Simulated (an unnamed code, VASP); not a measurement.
CdS in VASP and in the unnamed code

File INCAR:

```
SYSTEM = CdS
ALGO     = Normal         ! electronic algorithm
EDIFF    = 1E-6           ! SCF threshold, eV
EDIFFG   = -0.01          ! ionic threshold
ENCUT    = 600            ! plane-wave cutoff, eV
GGA      = RP             ! functional
IBRION   = 2              ! ionic algorithm
ISIF     = 3              ! what is computed and relaxed
ISMEAR   = -1             ! smearing method
IVDW     = 13             ! dispersion correction
LASPH    = .True.         ! aspherical terms in the spheres
LCHARG   = .False.        ! write CHGCAR
LREAL    = .False.        ! projectors in reciprocal space
LWAVE    = .False.        ! write WAVECAR
NELM     = 60             ! most SCF steps
NSW      = 60             ! ionic steps
PREC     = Accurate       ! precision mode
SIGMA    = 0.05           ! smearing width, eV
```

The input KPOINTS:

```
k-points
0
Gamma
  7 7 5
  0 0 0
```

POSCAR

```
CdS
1.0
    4.2611695877      0.0000000000      0.0000000000
   -2.1305847939      3.6902811128      0.0000000000
    0.0000000000      0.0000000000      5.8041729400
Cd S
1 1
Direct
    0.0000000000      0.0000000000      0.4426919200
    0.6666666667      0.3333333333      0.4343080800
```

input.yaml

```yaml
crystal:
  lattice:
    - [4.2611695877, 0.0, 0.0]
    - [-2.1305847939, 3.6902811128, 0.0]
    - [0.0, 0.0, 5.80417294]
  atoms:
    - { symbol: Cd, position: [0.0, 0.0, 0.44269192] }
    - { symbol: S, position: [0.6666666667, 0.3333333333, 0.43430808] }
hamiltonian:
  xc: rpbe
  pseudopotentials: { kind: paw }
  dispersion: d4
kpoints:
  mp_grid: { grid: [7, 7, 5] }
scf:
  occupations: { method: fermi_dirac, width: 0.05 }
output:
  forces: true
  stress: true
  eigenvalues: true
relax:
  f_tol: 0.01
  max_steps: 40
  cell: { stress_tol: 0.05 }
```

Alike in both runs: task relaxation of cell and atoms; functional RPBE; dispersion D4; k mesh 7 × 7 × 5; occupations fermi-dirac, width 0.05 eV; no spin polarisation.

|  | VASP | unnamed code |
| --- | --- | --- |
| version | VASP 6.6.1 | unnamed code |
| potentials or method | VASP PAW PBE potentials, release 64 (Cd, S) | unnamed-code PAW |
| plane-wave cutoff (eV) | 600 | 420 |
| valence electrons in the cell | 18 | 26 |

The unnamed code gave:

| Quantity | Value |
| --- | --- |
| gap on the k mesh at the Fermi level, each at its own relaxed structure (eV) | none |
| relaxed volume (Å³/atom) | 20.40 |
| relaxed cell length with the largest relative difference (Å) | 3.707 |

Question: Which values does VASP return?

Answer: gap on the k mesh at the Fermi level, each at its own relaxed structure (eV): none; relaxed volume (Å³/atom): 20.52; relaxed cell length with the largest relative difference (Å): 3.714.

VASP's potentials were made for PBE, not for RPBE. A gap of «none» marks a metal or a gap that the smearing closes. VASP's potentials hold 18 valence electrons a cell and the unnamed code's 26, so a difference there can come from the potentials and not from the codes.

Noted on VASP's run: the volume moved by over 15 %. Noted on the unnamed code's run: the volume moved by over 15 %; the plane-wave basis is chosen anew once the cell has moved, so the energies of steps on either side of that aren't comparable.

Cost of the runs:

- unnamed code: 29 s of wall time on 2 threads of an Intel Xeon 6975P-C (Granite Rapids), started by `dft run input.yaml --threads 2 --pin off --max-ram 5632MiB --backend cpu --events-out ev --progress --plain --runs-dir out`.

Each run was timed once on a shared host, so it is rough. The unnamed code's time covers its whole relaxation, of 22 steps. The unnamed code was a development build. These times show the scale of the cost.
